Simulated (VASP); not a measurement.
NbN:

```
CELL_PARAMETERS angstrom
0.00000 2.19100 2.19100
2.19100 0.00000 2.19100
2.19100 2.19100 0.00000
ATOMIC_POSITIONS crystal
Nb 0.50000 0.50000 0.50000
N 0.00000 0.00000 0.00000
```

Base run:

| Item | Value |
| --- | --- |
| Program | VASP 6.6.1 |
| Functional | PBE |
| Potentials or basis | VASP PAW PBE potentials, release 64 (Nb_sv, N) |
| Cutoff | 600 eV |
| k mesh | 7 × 7 × 7 |
| Occupations | fermi-dirac, width 0.02 eV |
| Spin | collinear spin |
| Starting moments | [0.13, 0.0] μB |
| Fixed moment | 0.13 μB |

Its results: pressure 7.8 GPa; site moments Nb +0.11; N -0.00 μB.

Question: The run is repeated on the same cell with these changes: fixed moment from 0.13 μB to 0.91 μB; moments at the start from [0.13, 0.0] to [0.91, 0.0]. What comes out?

Answer: Pressure 13.2 GPa; site moments Nb +0.62; N +0.08 μB.

Caveats: the cell stands under pressure; the total moment is fixed, so each spin has its own Fermi level and the state may be an excited one.

Cost: of two timed runs behind this (PBE single point; inputs of 2 atoms), the shorter needed 17 s of wall time and the longer 18 s, on one MPI rank of Intel Xeon Platinum 8488C (Sapphire Rapids). Launch command: `mpirun -np 1 vasp_std > vasp.out`. The hosts were shared with other jobs, which can slow a run.
